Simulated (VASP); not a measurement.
# CsAuF3 (Pm-3m) in VASP: a series of runs

The runs below take CsAuF3 through single point, with LDA.

Everything below comes from runs of VASP 6.6.1. Logs are shortened: lines on timing, memory, paths and dates and some standing lists are left out, and cuts for length are marked.

### Step 1. The cell of the first run

Symmetry: Pm-3m, No. 221, cubic system. The conventional cell has a = 4.359 Å, b = 4.359 Å, c = 4.359 Å, α = 90.00°, β = 90.00°, γ = 90.00°. Cs (site symmetry m-3m) has 12 F at 3.08 Å and 8 Au at 3.77 Å within 4.1 Å. Within 2.9 Å of Au (site symmetry m-3m) lie 6 F at 2.18 Å. F (site symmetry 4/mmm) has 2 Au at 2.18 Å within 2.9 Å.

### Step 2. Single point, LDA

INCAR reads:

```
SYSTEM = CsAuF3
ALGO     = Normal         ! electronic algorithm
EDIFF    = 1E-6           ! SCF threshold, eV
ENCUT    = 600            ! plane-wave cutoff, eV
GGA_COMPAT= .False.      
ISIF     = 2              ! what is computed and relaxed
ISMEAR   = -1             ! smearing method
LASPH    = .True.         ! aspherical terms in the spheres
LCHARG   = .True.         ! write CHGCAR
LELF     = .True.         ! ELF
LREAL    = .False.        ! projectors in reciprocal space
LVHAR    = .True.       
LWAVE    = .False.        ! write WAVECAR
NBANDS   = 28             ! bands
NELM     = 120            ! most SCF steps
PREC     = Accurate       ! precision mode
SIGMA    = 0.05           ! smearing width, eV
```

KPOINTS reads:

```
k-points
0
Gamma
  4 4 4
  0 0 0
```

POSCAR reads:

```
CsAuF3
1.0
    4.3588827618      0.0000000000      0.0000000000
    0.0000000000      4.3588827618      0.0000000000
    0.0000000000      0.0000000000      4.3588827618
Cs Au F
1 1 3
Direct
    0.0000000000      0.0000000000      0.0000000000
    0.5000000000      0.5000000000      0.5000000000
    0.5000000000      0.5000000000      0.0000000000
    0.0000000000      0.5000000000      0.5000000000
    0.5000000000      0.0000000000      0.5000000000
```

Potentials or basis: VASP PAW LDA potentials, release 64 (Cs_sv, Au, F).

On the command line:

```
$ cat potpaw_LDA.64/Cs_sv/POTCAR potpaw_LDA.64/Au/POTCAR potpaw_LDA.64/F/POTCAR > POTCAR
$ mpirun -np 1 vasp_std > vasp.out
```

OUTCAR:

```text
SYSTEM = CsAuF3
   EDIFF = 1E-6
   ENCUT = 600
   ISIF = 2
   ISMEAR = -1
   LASPH = .True.
   LREAL = .False.
   NELM = 120
   PREC = Accurate

 ion  position               nearest neighbor table
   1  0.000  0.000  0.000-
   2  0.500  0.500  0.500-   3 2.18   4 2.18   5 2.18   3 2.18   5 2.18   4 2.18
   3  0.500  0.500  0.000-   2 2.18   2 2.18
   4  0.000  0.500  0.500-   2 2.18   2 2.18
   5  0.500  0.000  0.500-   2 2.18   2 2.18

  LATTYP: Found a simple cubic cell.
 ALAT       =     4.3588827618

  Lattice vectors:

 A1 = (   4.3588827618,   0.0000000000,   0.0000000000)
 A2 = (   0.0000000000,   4.3588827618,   0.0000000000)
 A3 = (   0.0000000000,   0.0000000000,   4.3588827618)

Analysis of symmetry for initial positions (statically):
=====================================================================
 Subroutine PRICEL returns:
 Original cell was already a primitive cell.

 Routine SETGRP: Setting up the symmetry group for a
 simple cubic supercell.

 Subroutine GETGRP returns: Found 48 space group operations
 (whereof 48 operations were pure point group operations)
 out of a pool of 48 trial point group operations.

The static configuration has the point symmetry O_h .

Analysis of symmetry for dynamics (positions and initial velocities):
=====================================================================
 Subroutine PRICEL returns:
 Original cell was already a primitive cell.

 Routine SETGRP: Setting up the symmetry group for a
 simple cubic supercell.

 Subroutine GETGRP returns: Found 48 space group operations
 (whereof 48 operations were pure point group operations)
 out of a pool of 48 trial point group operations.

The dynamic configuration has the point symmetry O_h .

 Subroutine INISYM returns: Found 48 space group operations
 (whereof 48 operations are pure point group operations),
 and found     1 'primitive' translations

----------------------------------------------------------------------------------------

                                     Primitive cell

  volume of cell :      82.8182

  direct lattice vectors                    reciprocal lattice vectors
     4.358882762  0.000000000  0.000000000     0.229416586  0.000000000  0.000000000
     0.000000000  4.358882762  0.000000000     0.000000000  0.229416586  0.000000000
     0.000000000  0.000000000  4.358882762     0.000000000  0.000000000  0.229416586

  length of vectors
     4.358882762  4.358882762  4.358882762     0.229416586  0.229416586  0.229416586

  position of ions in fractional coordinates (direct lattice)
     0.000000000  0.000000000  0.000000000
     0.500000000  0.500000000  0.500000000
     0.500000000  0.500000000  0.000000000
     0.000000000  0.500000000  0.500000000
     0.500000000  0.000000000  0.500000000

  ion indices of the primitive-cell ions
   primitive index   ion index
                 1           1
                 2           2
                 3           3
                 4           4
                 5           5

----------------------------------------------------------------------------------------

 KPOINTS: k-points

Automatic generation of k-mesh.
 Grid dimensions read from file:
 generate k-points for:    4    4    4

 Generating k-lattice:

  Cartesian coordinates                     Fractional coordinates (reciprocal lattice)
     0.057354146  0.000000000  0.000000000     0.250000000  0.000000000  0.000000000
     0.000000000  0.057354146  0.000000000     0.000000000  0.250000000  0.000000000
     0.000000000  0.000000000  0.057354146     0.000000000  0.000000000  0.250000000

  Length of vectors
     0.057354146  0.057354146  0.057354146

  Shift w.r.t. Gamma in fractional coordinates (k-lattice)
     0.000000000  0.000000000  0.000000000

 Subroutine IBZKPT returns following result:
 ===========================================

 Found     10 irreducible k-points:

 Following reciprocal coordinates:
            Coordinates               Weight
  0.000000  0.000000  0.000000      1.000000
  0.250000  0.000000  0.000000      6.000000
  0.500000  0.000000  0.000000      3.000000
  0.250000  0.250000  0.000000     12.000000
  0.500000  0.250000  0.000000     12.000000
  0.500000  0.500000  0.000000      3.000000
  0.250000  0.250000  0.250000      8.000000
  0.500000  0.250000  0.250000     12.000000
  0.500000  0.500000  0.250000      6.000000
  0.500000  0.500000  0.500000      1.000000
   k-points           NKPTS =     10   k-points in BZ     NKDIM =     10   number of bands    NBANDS=     28
   number of dos      NEDOS =    301   number of ions     NIONS =      5
   total plane-waves  NPLWV =  46656
   dimension x,y,z NGX =    36 NGY =   36 NGZ =   36
   dimension x,y,z NGXF=    72 NGYF=   72 NGZF=   72
   ions per type =               1   1   3
   NGX,Y,Z   is equivalent  to a cutoff of  13.73, 13.73, 13.73 a.u.
   NGXF,Y,Z  is equivalent  to a cutoff of  27.46, 27.46, 27.46 a.u.
 SYSTEM =  CsAuF3
   PREC   = accura    normal or accurate (medium, high low for compatibility)
   ISTART =      0    job   : 0-new  1-cont  2-samecut
   ICHARG =      2    charge: 1-file 2-atom 10-const
   ISPIN  =      1    spin polarized calculation?
   LNONCOLLINEAR =      F non collinear calculations
   LSORBIT =      F    spin-orbit coupling
   LASPH  =      T    aspherical Exc in radial PAW
   ENCUT  =  600.0 eV  44.10 Ry    6.64 a.u.   8.71  8.71  8.71*2*pi/ulx,y,z
   NELM   =    120;   NELMIN=  2; NELMDL= -5     # of ELM steps
   EDIFF  = 0.1E-05   stopping-criterion for ELM
   LREAL  =      F    real-space projection
   EDIFFG = 0.1E-04   stopping-criterion for IOM
   NSW    =      0    number of steps for IOM
   IBRION =     -1    ionic relax: 0-MD 1-quasi-New 2-CG
   NFREE  =      0    steps in history (QN), initial steepest desc. (CG)
   ISIF   =      2    stress and relaxation
   ISYM   =      2    0-nonsym 1-usesym 2-fastsym
   POTIM  = 0.5000    time-step for ionic-motion
   TEBEG  =    0.0;   TEEND  =   0.0 temperature during run
   PSTRESS=    0.0 pullay stress
   NELECT =      41.0000    total number of electrons
   NUPDOWN=      -1.0000    fix difference up-down
   EMIN   =  10.00;   EMAX   =-10.00  energy-range for DOS
   EFERMI =   0.00;   METHOD = LEGACY
   ISMEAR =    -1;   SIGMA  =   0.05  broadening in eV -4-tet -1-fermi 0-gaus
   EFERMI_NEDOS =   21; number of points for ismear=-14 and -15
   IALGO  =     38    algorithm
   IMIX   =      4    mixing-type and parameters
     AMIX     =   0.40;   BMIX     =  1.00
     AMIX_MAG =   1.60;   BMIX_MAG =  1.00
  volume/ion in A,a.u.               =      16.56       111.78
  Fermi-wavevector in a.u.,A,eV,Ry     =   1.295073  2.447333 22.819884  1.677214
  Thomas-Fermi vector in A             =   2.426616
   LORBIT       =      0    0 simple, 1 ext, 2 COOP (PROOUT), +10 PAW based schemes
   GGA     = CA    functional components
   LHFCALC =     F    Hartree Fock is set to
   AEXX    =    0.0000 exact exchange contribution
   IVDW    =     0    specifies the selected vdW correction
   LEPSILON=     F    determine dielectric tensor
   LRPA    =     F    only Hartree local field effects (RPA)
 non-spin polarized calculation
  energy-cutoff  :      600.00
  volume of cell :       82.82
 maximum number of plane-waves:      2800
 NGX is ok and might be reduce to    36

 number of electron      40.9999955 magnetization

 Free energy of the ion-electron system (eV)
  ---------------------------------------------------
  ext. energy  EPLUGINS =         0.00000000
  ---------------------------------------------------
  free energy    TOTEN  =       -20.78517295 eV

  energy without entropy =      -20.77365534  energy(sigma->0) =      -20.77941414

 E-fermi :   2.6349     XC(G=0): -10.5467

 val. band max:        2.3810754583   @ k =   0.5000   0.5000   0.2500
 cond. band min:       2.6905203626   @ k =   0.5000   0.2500   0.0000
 fundamental gap:      0.3094449043
 Fermi energy:         2.6348786337

 k-point     1 :       0.0000    0.0000    0.0000
  band No.  band energies     occupation
      1     -20.4266      2.00000
      2     -19.9828      2.00000
      3     -19.9828      2.00000
      4     -17.2819      2.00000
      5      -4.7126      2.00000
      6      -4.7126      2.00000
[... 20 lines left out ...]
     27      11.2086      0.00000
     28      11.2086      0.00000

 k-point     2 :       0.2500    0.0000    0.0000
  band No.  band energies     occupation
      1     -20.3383      2.00000
      2     -19.9847      2.00000
      3     -19.9808      2.00000
      4     -17.3126      2.00000
      5      -4.7884      2.00000
      6      -4.5841      2.00000
[... 20 lines left out ...]
     27      10.7269      0.00000
     28      11.1742      0.00000

 k-point     3 :       0.5000    0.0000    0.0000
  band No.  band energies     occupation
      1     -20.2292      2.00000
      2     -20.0059      2.00000
      3     -19.9788      2.00000
      4     -17.3433      2.00000
      5      -5.0878      2.00000
      6      -4.4262      2.00000
[... 20 lines left out ...]
     27      11.1385      0.00000
     28      13.1208      0.00000

 k-point     4 :       0.2500    0.2500    0.0000
  band No.  band energies     occupation
      1     -20.2588      2.00000
      2     -19.9808      2.00000
      3     -19.9768      2.00000
      4     -17.3326      2.00000
      5      -4.8134      2.00000
      6      -4.6648      2.00000
[... 144 lines left out ...]
     27      11.2492      0.00000
     28      12.2506      0.00000

 k-point     9 :       0.5000    0.5000    0.2500
  band No.  band energies     occupation
      1     -20.0312      2.00000
      2     -19.9664      2.00000
      3     -19.9664      2.00000
      4     -17.3370      2.00000
      5      -5.2015      2.00000
      6      -5.2015      2.00000
[... 20 lines left out ...]
     27      13.2155      0.00000
     28      13.4190      0.00000

 k-point    10 :       0.5000    0.5000    0.5000
  band No.  band energies     occupation
      1     -19.9623      2.00000
      2     -19.9623      2.00000
      3     -19.9623      2.00000
      4     -17.3115      2.00000
      5      -5.4642      2.00000
      6      -5.4642      2.00000
[... 20 lines left out ...]
     27      13.0738      0.00000
     28      13.6474      0.00000

------------------------ aborting loop because EDIFF is reached ----------------------------------------

  FORCE on cell =-STRESS in cart. coord.  units (eV):
  Direction    XX          YY          ZZ          XY          YZ          ZX
  --------------------------------------------------------------------------------------
  -------------------------------------------------------------------------------------
  Total        1.0292761      1.0292761      1.0292761      0.0000000      0.0000000      0.0000000
  in kB       19.9120919     19.9120919     19.9120919      0.0000000      0.0000000      0.0000000
  external PRESSURE =      19.9120919 kB  Pullay stress =       0.0000000 kB

 VOLUME and BASIS-vectors are now :
 -----------------------------------------------------------------------------
  energy-cutoff  :      600.00
  volume of cell :       82.82
      direct lattice vectors                 reciprocal lattice vectors
     4.358882762  0.000000000  0.000000000     0.229416586  0.000000000  0.000000000
     0.000000000  4.358882762  0.000000000     0.000000000  0.229416586  0.000000000
     0.000000000  0.000000000  4.358882762     0.000000000  0.000000000  0.229416586

 POSITION                                       TOTAL-FORCE (eV/Angst)
 -----------------------------------------------------------------------------------
      0.00000      0.00000      0.00000         0.000000      0.000000      0.000000
      2.17944      2.17944      2.17944         0.000000      0.000000      0.000000
      2.17944      2.17944      0.00000         0.000000      0.000000      0.000000
      0.00000      2.17944      2.17944         0.000000      0.000000      0.000000
      2.17944      0.00000      2.17944         0.000000      0.000000      0.000000
 -----------------------------------------------------------------------------------
    total drift:                                0.000000      0.000000      0.000000

  FREE ENERGIE OF THE ION-ELECTRON SYSTEM (eV)
  ---------------------------------------------------
  free  energy   TOTEN  =       -20.7851729470 eV

  energy  without entropy=      -20.7736553392  energy(sigma->0) =      -20.77941414
```

Run time: 15 s. Hardware: 1 thread of Intel Xeon 8481C, shared host; peak memory 0.19 GiB.

Results:

```
Free energy            : -20.7852 eV
Pressure               : 2.0 GPa
Band gap on the k mesh : zero (an odd number of electrons rules out a gap without spin polarisation)
```

Caveat: the k points lie up to 0.36 Å⁻¹ apart, too coarse for converged energies and pressures of a metal; spin-orbit coupling is left out, which moves the levels of the heavy elements; an odd number of electrons without spin polarisation forces a metal; a magnetic or distorted state may lie lower.

(Continued in part 2 of 2.)

The gap in the log of VASP goes by the Fermi energy; the results here count the filled bands.